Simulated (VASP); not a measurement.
# FeGe (P2_13) in VASP: a series of runs

The runs below take FeGe through single point, relaxation of the atoms, with PBE.

All numbers are computed with VASP 6.6.1; they aren't measurements. Logs are shortened: lines on timing, memory, paths and dates and some standing lists are left out, and cuts for length are marked.

**1. The cell of the first run**

Symmetry: P2_13, No. 198, cubic system. The conventional cell has a = 4.344 Å, b = 4.344 Å, c = 4.344 Å, α = 90.00°, β = 90.00°, γ = 90.00°. Fe (site symmetry 3) has 7 Ge at 2.26 to 2.41 Å and 6 Fe at 2.67 Å within 3.0 Å. Within 3.0 Å of Ge (site symmetry 3) lie 7 Fe at 2.26 to 2.41 Å and 6 Ge at 2.69 Å.

**2. Single point, PBE (10.25 Å³/atom)**

INCAR reads:

```
ALGO = Normal
EDIFF = 1E-7
ENCUT = 520
GGA = PE
ISIF = 2
ISMEAR = 0
LASPH = True
LCHARG = False
LREAL = False
LWAVE = False
NBANDS = 54
NELM = 60
PREC = Accurate
SIGMA = 0.03
```

KPOINTS reads:

```
k-points
0
Gamma
  10 10 10
```

POSCAR reads:

```
FeGe
1.0
    4.3443754520      0.0000000000      0.0000000000
    0.0000000000      4.3443754520      0.0000000000
    0.0000000000      0.0000000000      4.3443754520
Fe Ge
4 4
Direct
    0.1412872435      0.1412872435      0.1412872435
    0.3587127565      0.8587127565      0.6412872435
    0.6412872435      0.3587127565      0.8587127565
    0.8587127565      0.6412872435      0.3587127565
    0.8415787704      0.8415787704      0.8415787704
    0.6584212296      0.1584212296      0.3415787704
    0.3415787704      0.6584212296      0.1584212296
    0.1584212296      0.3415787704      0.6584212296
```

Potentials or basis: VASP PAW PBE potentials, release 64 (Fe, Ge_d).

Command:

```sh
cat potpaw_PBE.64/Fe/POTCAR potpaw_PBE.64/Ge_d/POTCAR > POTCAR
mpirun -np 1 vasp_std > vasp.out
```

OUTCAR:

```text
EDIFF = 1E-7
   ENCUT = 520
   GGA = PE
   ISIF = 2
   ISMEAR = 0
   LASPH = True
   LREAL = False
   NELM = 60
   PREC = Accurate

 ion  position               nearest neighbor table
   1  0.141  0.141  0.141-   5 2.26   6 2.27   7 2.27   8 2.27   7 2.41   8 2.41   6 2.41   3 2.67
                             4 2.67   2 2.67   2 2.67   4 2.67   3 2.67
   2  0.359  0.859  0.641-   6 2.26   5 2.27   7 2.27   8 2.27   7 2.41   8 2.41   5 2.41   1 2.67
                             1 2.67   3 2.67   3 2.67   4 2.67   4 2.67
   3  0.641  0.359  0.859-   7 2.26   6 2.27   5 2.27   8 2.27   8 2.41   6 2.41   5 2.41   1 2.67
                             4 2.67   2 2.67   2 2.67   4 2.67   1 2.67
   4  0.859  0.641  0.359-   8 2.26   6 2.27   7 2.27   5 2.27   6 2.41   5 2.41   7 2.41   1 2.67
                             3 2.67   2 2.67   1 2.67   2 2.67   3 2.67
   5  0.842  0.842  0.842-   1 2.26   2 2.27   3 2.27   4 2.27   3 2.41   4 2.41   2 2.41   6 2.69
                             7 2.69   8 2.69   6 2.69   8 2.69   7 2.69
   6  0.658  0.158  0.342-   2 2.26   1 2.27   3 2.27   4 2.27   3 2.41   4 2.41   1 2.41   8 2.69
                             5 2.69   5 2.69   7 2.69   7 2.69   8 2.69
   7  0.342  0.658  0.158-   3 2.26   2 2.27   1 2.27   4 2.27   4 2.41   2 2.41   1 2.41   8 2.69
                             5 2.69   8 2.69   6 2.69   6 2.69   5 2.69
   8  0.158  0.342  0.658-   4 2.26   2 2.27   3 2.27   1 2.27   2 2.41   1 2.41   3 2.41   7 2.69
                             5 2.69   7 2.69   5 2.69   6 2.69   6 2.69

  LATTYP: Found a simple cubic cell.
 ALAT       =     4.3443754520

  Lattice vectors:

 A1 = (   4.3443754520,   0.0000000000,   0.0000000000)
 A2 = (   0.0000000000,   4.3443754520,   0.0000000000)
 A3 = (   0.0000000000,   0.0000000000,   4.3443754520)

Analysis of symmetry for initial positions (statically):
=====================================================================
 Subroutine PRICEL returns:
 Original cell was already a primitive cell.

 Routine SETGRP: Setting up the symmetry group for a
 simple cubic supercell.

 Subroutine GETGRP returns: Found 12 space group operations
 (whereof  3 operations were pure point group operations)
 out of a pool of 48 trial point group operations.

The static configuration has the point symmetry C_3 .
 The point group associated with its full space group is T   .

Analysis of symmetry for dynamics (positions and initial velocities):
=====================================================================
 Subroutine PRICEL returns:
 Original cell was already a primitive cell.

 Routine SETGRP: Setting up the symmetry group for a
 simple cubic supercell.

 Subroutine GETGRP returns: Found 12 space group operations
 (whereof  3 operations were pure point group operations)
 out of a pool of 48 trial point group operations.

The dynamic configuration has the point symmetry C_3 .
 The point group associated with its full space group is T   .

 Subroutine INISYM returns: Found 12 space group operations
 (whereof  3 operations are pure point group operations),
 and found     1 'primitive' translations

----------------------------------------------------------------------------------------

                                     Primitive cell

  volume of cell :      81.9940

  direct lattice vectors                    reciprocal lattice vectors
     4.344375452  0.000000000  0.000000000     0.230182684  0.000000000  0.000000000
     0.000000000  4.344375452  0.000000000     0.000000000  0.230182684  0.000000000
     0.000000000  0.000000000  4.344375452     0.000000000  0.000000000  0.230182684

  length of vectors
     4.344375452  4.344375452  4.344375452     0.230182684  0.230182684  0.230182684

  position of ions in fractional coordinates (direct lattice)
     0.141287244  0.141287244  0.141287244
     0.358712756  0.858712756  0.641287244
     0.641287244  0.358712756  0.858712756
     0.858712756  0.641287244  0.358712756
     0.841578770  0.841578770  0.841578770
     0.658421230  0.158421230  0.341578770
     0.341578770  0.658421230  0.158421230
     0.158421230  0.341578770  0.658421230

  ion indices of the primitive-cell ions
   primitive index   ion index
                 1           1
                 2           2
                 3           3
                 4           4
                 5           5
                 6           6
                 7           7
                 8           8

----------------------------------------------------------------------------------------

 KPOINTS: k-points

Automatic generation of k-mesh.
 Grid dimensions read from file:
 generate k-points for:   10   10   10

 Generating k-lattice:

  Cartesian coordinates                     Fractional coordinates (reciprocal lattice)
     0.023018268  0.000000000  0.000000000     0.100000000  0.000000000  0.000000000
     0.000000000  0.023018268  0.000000000     0.000000000  0.100000000  0.000000000
     0.000000000  0.000000000  0.023018268     0.000000000  0.000000000  0.100000000

  Length of vectors
     0.023018268  0.023018268  0.023018268

  Shift w.r.t. Gamma in fractional coordinates (k-lattice)
     0.000000000  0.000000000  0.000000000

 Subroutine IBZKPT returns following result:
 ===========================================

 Found     76 irreducible k-points:

 Following reciprocal coordinates:
            Coordinates               Weight
  0.000000  0.000000  0.000000      1.000000
  0.100000  0.000000  0.000000      6.000000
  0.200000  0.000000  0.000000      6.000000
  0.300000  0.000000  0.000000      6.000000
  0.400000  0.000000  0.000000      6.000000
  0.500000  0.000000  0.000000      3.000000
[... 16 lines left out ...]
  0.300000  0.300000  0.000000     12.000000
  0.400000  0.300000  0.000000     12.000000
 [... further k-points ...]
   k-points           NKPTS =     76   k-points in BZ     NKDIM =     76   number of bands    NBANDS=     54
   number of dos      NEDOS =    301   number of ions     NIONS =      8
   total plane-waves  NPLWV =  32768
   dimension x,y,z NGX =    32 NGY =   32 NGZ =   32
   dimension x,y,z NGXF=    64 NGYF=   64 NGZF=   64
   ions per type =               4   4
   NGX,Y,Z   is equivalent  to a cutoff of  12.25, 12.25, 12.25 a.u.
   NGXF,Y,Z  is equivalent  to a cutoff of  24.49, 24.49, 24.49 a.u.
 SYSTEM =  unknown system
   PREC   = accura    normal or accurate (medium, high low for compatibility)
   ISTART =      0    job   : 0-new  1-cont  2-samecut
   ICHARG =      2    charge: 1-file 2-atom 10-const
   ISPIN  =      1    spin polarized calculation?
   LNONCOLLINEAR =      F non collinear calculations
   LSORBIT =      F    spin-orbit coupling
   LASPH  =      T    aspherical Exc in radial PAW
   ENCUT  =  520.0 eV  38.22 Ry    6.18 a.u.   8.08  8.08  8.08*2*pi/ulx,y,z
   NELM   =     60;   NELMIN=  2; NELMDL= -5     # of ELM steps
   EDIFF  = 0.1E-06   stopping-criterion for ELM
   LREAL  =      F    real-space projection
   EDIFFG = 0.1E-05   stopping-criterion for IOM
   NSW    =      0    number of steps for IOM
   IBRION =     -1    ionic relax: 0-MD 1-quasi-New 2-CG
   NFREE  =      0    steps in history (QN), initial steepest desc. (CG)
   ISIF   =      2    stress and relaxation
   ISYM   =      2    0-nonsym 1-usesym 2-fastsym
   POTIM  = 0.5000    time-step for ionic-motion
   TEBEG  =    0.0;   TEEND  =   0.0 temperature during run
   PSTRESS=    0.0 pullay stress
   NELECT =      88.0000    total number of electrons
   NUPDOWN=      -1.0000    fix difference up-down
   EMIN   =  10.00;   EMAX   =-10.00  energy-range for DOS
   EFERMI =   0.00;   METHOD = LEGACY
   ISMEAR =     0;   SIGMA  =   0.03  broadening in eV -4-tet -1-fermi 0-gaus
   EFERMI_NEDOS =   21; number of points for ismear=-14 and -15
   IALGO  =     38    algorithm
   IMIX   =      4    mixing-type and parameters
     AMIX     =   0.40;   BMIX     =  1.00
     AMIX_MAG =   1.60;   BMIX_MAG =  1.00
  volume/ion in A,a.u.               =      10.25        69.17
  Fermi-wavevector in a.u.,A,eV,Ry     =   1.676133  3.167431 38.224486  2.809420
  Thomas-Fermi vector in A             =   2.760629
   LORBIT       =      0    0 simple, 1 ext, 2 COOP (PROOUT), +10 PAW based schemes
   GGA     = PE    functional components
   LHFCALC =     F    Hartree Fock is set to
   AEXX    =    0.0000 exact exchange contribution
   IVDW    =     0    specifies the selected vdW correction
   LEPSILON=     F    determine dielectric tensor
   LRPA    =     F    only Hartree local field effects (RPA)
 non-spin polarized calculation
 Gauss-broadening in eV      SIGMA  =   0.03
  energy-cutoff  :      520.00
  volume of cell :       81.99
 maximum number of plane-waves:      2272
   NGX = 17   NGY = 17   NGZ = 17

 number of electron      87.9999910 magnetization

 Free energy of the ion-electron system (eV)
  ---------------------------------------------------
  ext. energy  EPLUGINS =         0.00000000
  ---------------------------------------------------
  free energy    TOTEN  =       -48.99363013 eV

  energy without entropy =      -48.99352343  energy(sigma->0) =      -48.99357678

 E-fermi :  10.8837     XC(G=0): -14.2163

 val. band max:       10.8318134406   @ k =  -0.1000   0.5000   0.0000
 cond. band min:      10.9280516087   @ k =   0.4000   0.2000   0.0000
 fundamental gap:      0.0962381681
 Fermi energy:        10.8837015680

 k-point     1 :       0.0000    0.0000    0.0000
  band No.  band energies     occupation
      1     -13.9855      2.00000
      2     -13.9855      2.00000
      3     -13.9855      2.00000
      4     -13.9274      2.00000
      5     -13.9274      2.00000
      6     -13.9274      2.00000
[... 46 lines left out ...]
     53      15.6951      0.00000
     54      15.6951      0.00000

 k-point     2 :       0.1000    0.0000    0.0000
  band No.  band energies     occupation
      1     -13.9885      2.00000
      2     -13.9842      2.00000
      3     -13.9836      2.00000
      4     -13.9294      2.00000
      5     -13.9273      2.00000
      6     -13.9236      2.00000
[... 1246 lines left out ...]
 k-point    24 :       0.4000    0.3000    0.0000
  band No.  band energies     occupation
      1     -13.9860      2.00000
      2     -13.9797      2.00000
      3     -13.9714      2.00000
      4     -13.9500      2.00000
      5     -13.9383      2.00000
      6     -13.9213      2.00000
[... 46 lines left out ...]
     53      15.5911      0.00000
     54      16.1944      0.00000

 [... further k-points ...]

------------------------ aborting loop because EDIFF is reached ----------------------------------------

  FORCE on cell =-STRESS in cart. coord.  units (eV):
  Direction    XX          YY          ZZ          XY          YZ          ZX
  --------------------------------------------------------------------------------------
  -------------------------------------------------------------------------------------
  Total       29.0753236     29.0753236     29.0753236      0.0000000     -0.0000000      0.0000000
  in kB      568.1370164    568.1370164    568.1370164      0.0000000     -0.0000000      0.0000000
  external PRESSURE =     568.1370164 kB  Pullay stress =       0.0000000 kB

 VOLUME and BASIS-vectors are now :
 -----------------------------------------------------------------------------
  energy-cutoff  :      520.00
  volume of cell :       81.99
      direct lattice vectors                 reciprocal lattice vectors
     4.344375452  0.000000000  0.000000000     0.230182684  0.000000000  0.000000000
     0.000000000  4.344375452  0.000000000     0.000000000  0.230182684  0.000000000
     0.000000000  0.000000000  4.344375452     0.000000000  0.000000000  0.230182684

 POSITION                                       TOTAL-FORCE (eV/Angst)
 -----------------------------------------------------------------------------------
      0.61380      0.61380      0.61380         0.022840      0.022840      0.022840
      1.55838      3.73057      2.78599        -0.022840     -0.022840      0.022840
      2.78599      1.55838      3.73057         0.022840     -0.022840     -0.022840
      3.73057      2.78599      1.55838        -0.022840      0.022840     -0.022840
      3.65613      3.65613      3.65613         0.000355      0.000355      0.000355
      2.86043      0.68824      1.48395        -0.000355     -0.000355      0.000355
      1.48395      2.86043      0.68824         0.000355     -0.000355     -0.000355
      0.68824      1.48395      2.86043        -0.000355      0.000355     -0.000355
 -----------------------------------------------------------------------------------
    total drift:                               -0.000000      0.000001      0.000000

  FREE ENERGIE OF THE ION-ELECTRON SYSTEM (eV)
  ---------------------------------------------------
  free  energy   TOTEN  =       -48.9936301350 eV

  energy  without entropy=      -48.9935234299  energy(sigma->0) =      -48.99357678
```

It took 4.4 min on 1 thread of Intel Xeon 8259CL, shared host; peak memory 0.36 GiB.

What came out:

```
Free energy            : -48.9936 eV
Pressure               : 56.8 GPa
Largest force          : 0.040 eV/Å
Band gap on the k mesh : 0.10 eV (least direct gap 0.14 eV)
```

Forces in eV/Å, atoms in the order of the input:
```
Fe   0.023  0.023  0.023
Fe  -0.023 -0.023  0.023
Fe   0.023 -0.023 -0.023
Fe  -0.023  0.023 -0.023
Ge   0.000  0.000  0.000
Ge   0.000  0.000  0.000
Ge   0.000  0.000  0.000
Ge   0.000  0.000  0.000
```

Caveat: the cell stands under pressure. A k mesh can miss the band edges.

**3. Single point, PBE (10.64 Å³/atom)**

This run uses another cell than the first one, of 10.64 Å³/atom.

INCAR reads:

```
  ALGO = Normal
  EDIFF = 1E-6
  ENCUT = 520
  GGA = PE
  ISIF = 2
  ISMEAR = 0
  LASPH = T
  LCHARG = F
  LREAL = F
  LWAVE = F
  NBANDS = 54
  NELM = 100
  PREC = Accurate
  SIGMA = 0.03
```

KPOINTS is that of step 2.

POSCAR reads:

```
FeGe
1.0
    4.3986857678      0.0000000000      0.0000000000
    0.0000000000      4.3986857678      0.0000000000
    0.0000000000      0.0000000000      4.3986857678
Fe Ge
4 4
Direct
    0.1401913717      0.1401913717      0.1401913717
    0.3598086283      0.8598086283      0.6401913717
    0.6401913717      0.3598086283      0.8598086283
    0.8598086283      0.6401913717      0.3598086283
    0.8411015830      0.8411015830      0.8411015830
    0.6588984170      0.1588984170      0.3411015830
    0.3411015830      0.6588984170      0.1588984170
    0.1588984170      0.3411015830      0.6588984170
```

Potentials or basis: VASP PAW PBE potentials, release 64 (Fe, Ge_d).

Command:

```sh
cat potpaw_PBE.64/Fe/POTCAR potpaw_PBE.64/Ge_d/POTCAR > POTCAR
mpirun -np 1 vasp_std > vasp.out
```

Run time: 5.8 min. Hardware: 1 thread of Intel Xeon 8259CL, shared host; peak memory 0.38 GiB.

Results (log left out):

| Property | Result |
| --- | --- |
| Free energy | -49.9506 eV |
| Pressure | 42.2 GPa |
| Largest force | 0.037 eV/Å |
| Band gap on the k mesh | 0.10 eV (least direct gap 0.14 eV) |

Forces on the atoms (eV/Å):
```
Fe   0.022  0.022  0.022
Fe  -0.022 -0.022  0.022
Fe   0.022 -0.022 -0.022
Fe  -0.022  0.022 -0.022
Ge   0.001  0.001  0.001
Ge  -0.001 -0.001  0.001
Ge   0.001 -0.001 -0.001
Ge  -0.001  0.001 -0.001
```

Levels at points of the mesh, in eV from the valence-band top:
| k point | band 42 | band 43 | band 44 | band 45 | band 46 | band 47 |
| --- | --- | --- | --- | --- | --- | --- |
| (0.00, 0.00, 0.00) | -0.27 | -0.09 | -0.09 | 0.62 | 0.62 | 0.62 |
| (0.50, 0.00, 0.00) | -0.42 | -0.01 | -0.01 | 0.17 | 0.17 | 1.85 |
| (0.50, 0.50, 0.00) | -1.09 | -0.37 | -0.37 | 0.63 | 0.63 | 1.24 |
| (0.50, 0.50, 0.50) | -0.66 | -0.66 | -0.66 | 0.41 | 0.41 | 0.41 |

Caveat: the cell stands under pressure. Spin polarisation is off, so any magnetic state and its effect on volume and gap are missing.

**4. Relaxation of the atoms, PBE (13.36 Å³/atom)**

This run uses another cell than the first one, of 13.36 Å³/atom.

INCAR reads:

```
PREC = Accurate ; ENCUT = 520
EDIFF = 1E-6 ; ISMEAR = 0
SIGMA = 0.03 ; LREAL = F
LASPH = T ; NELM = 60
ALGO = Normal ; ISIF = 2
LWAVE = F ; LCHARG = F
GGA = PE ; IBRION = 2
NSW = 45 ; EDIFFG = -0.005
KPAR = 4
```

KPOINTS reads:

```
regular mesh
0
Gamma
  10 10 10
```

POSCAR reads:

```
FeGe
1.0
    4.7460327292      0.0000000000      0.0000000000
    0.0000000000      4.7460327292      0.0000000000
    0.0000000000      0.0000000000      4.7460327292
Fe Ge
4 4
Direct
    0.1352200000      0.1352200000      0.1352200000
    0.3647800000      0.8647800000      0.6352200000
    0.6352200000      0.3647800000      0.8647800000
    0.8647800000      0.6352200000      0.3647800000
    0.8418600000      0.8418600000      0.8418600000
    0.6581400000      0.1581400000      0.3418600000
    0.3418600000      0.6581400000      0.1581400000
    0.1581400000      0.3418600000      0.6581400000
```

Command:

```sh
cat potpaw_PBE.64/Fe/POTCAR potpaw_PBE.64/Ge_d/POTCAR > POTCAR
mpirun -np 4 vasp_std > vasp.out
```

It took 3.3 min on 4 MPI ranks of Intel Xeon Platinum 8559C (Emerald Rapids), shared host; peak memory 0.44 GiB.

It converged, with:

```yaml
Free_energy: -51.4229 eV
Energy_gained_by_relaxing: 9.3 meV/atom
Ionic_steps: 5
Pressure_after_relaxing: -9.4 GPa
Largest_force_after_relaxing: 0.004 eV/Å
Band_gap_on_the_k_mesh: 0.10 eV (least direct gap 0.13 eV)
```

Forces in eV/Å, atoms in the order of the input:
```
Fe  -0.002 -0.002 -0.002
Fe   0.002  0.002 -0.002
Fe  -0.002  0.002  0.002
Fe   0.002 -0.002  0.002
Ge  -0.001 -0.001 -0.001
Ge   0.001  0.001 -0.001
Ge  -0.001  0.001  0.001
Ge   0.001 -0.001  0.001
```

Step by step:
```
step  energy change (eV)  largest force (eV/Å)  pressure (GPa)
   1              0.0000                0.4137          -11.01
   2             -0.0423                0.2408          -10.57
   3             -0.0694                0.1182           -9.69
   4             -0.0732                0.0499           -9.55
   5             -0.0740                0.0042           -9.41
```

Final structure:
```yaml
crystal:
  lattice:
    - [4.74603, 0.00000, 0.00000]
    - [0.00000, 4.74603, 0.00000]
    - [0.00000, 0.00000, 4.74603]
  atoms:
    - { symbol: Fe, position: [0.12872, 0.12872, 0.12872] }
    - { symbol: Fe, position: [0.37128, 0.87128, 0.62872] }
    - { symbol: Fe, position: [0.62872, 0.37128, 0.87128] }
    - { symbol: Fe, position: [0.87128, 0.62872, 0.37128] }
    - { symbol: Ge, position: [0.83623, 0.83623, 0.83623] }
    - { symbol: Ge, position: [0.66377, 0.16377, 0.33623] }
    - { symbol: Ge, position: [0.33623, 0.66377, 0.16377] }
    - { symbol: Ge, position: [0.16377, 0.33623, 0.66377] }
```

Levels at points of the mesh, in eV from the valence-band top:
| k point | band 41 | band 42 | band 43 | band 44 | band 45 | band 46 | band 47 | band 48 |
| --- | --- | --- | --- | --- | --- | --- | --- | --- |
| (0.00, 0.00, 0.00) | -0.22 | -0.22 | -0.04 | -0.04 | 0.40 | 0.40 | 0.40 | 2.11 |
| (0.50, 0.00, 0.00) | -0.29 | -0.29 | -0.01 | -0.01 | 0.13 | 0.13 | 1.35 | 1.35 |
| (0.50, 0.50, 0.00) | -0.80 | -0.80 | -0.26 | -0.26 | 0.51 | 0.51 | 0.86 | 0.86 |
| (0.50, 0.50, 0.50) | -0.45 | -0.45 | -0.45 | -0.45 | 0.34 | 0.34 | 0.34 | 0.34 |

**5. Summary**

| task | cell | gap on the mesh (eV) | pressure (GPa) | largest force (eV/Å) |
| --- | --- | --- | --- | --- |
| single point | a = 4.344 Å, 8 atoms, atomic positions A | 0.10 | 56.8 | 0.04 |
| single point | a = 4.399 Å, 8 atoms, atomic positions B | 0.10 | 42.2 | 0.04 |
| relaxation of the atoms | atoms relaxed from a = 4.746 Å, 8 atoms, atomic positions C | 0.10 | -9.4 | - |

Alike in all rows: level PBE; potentials or basis VASP PAW PBE potentials, release 64 (Fe, Ge_d); no spin polarisation; k mesh 10 × 10 × 10; cutoff (eV) 520; smearing gaussian 0.03 eV.

Caveats: the cell stands under pressure (at least some runs).

Total energies depend on the potentials used, so only differences within one code and one set of settings carry meaning.
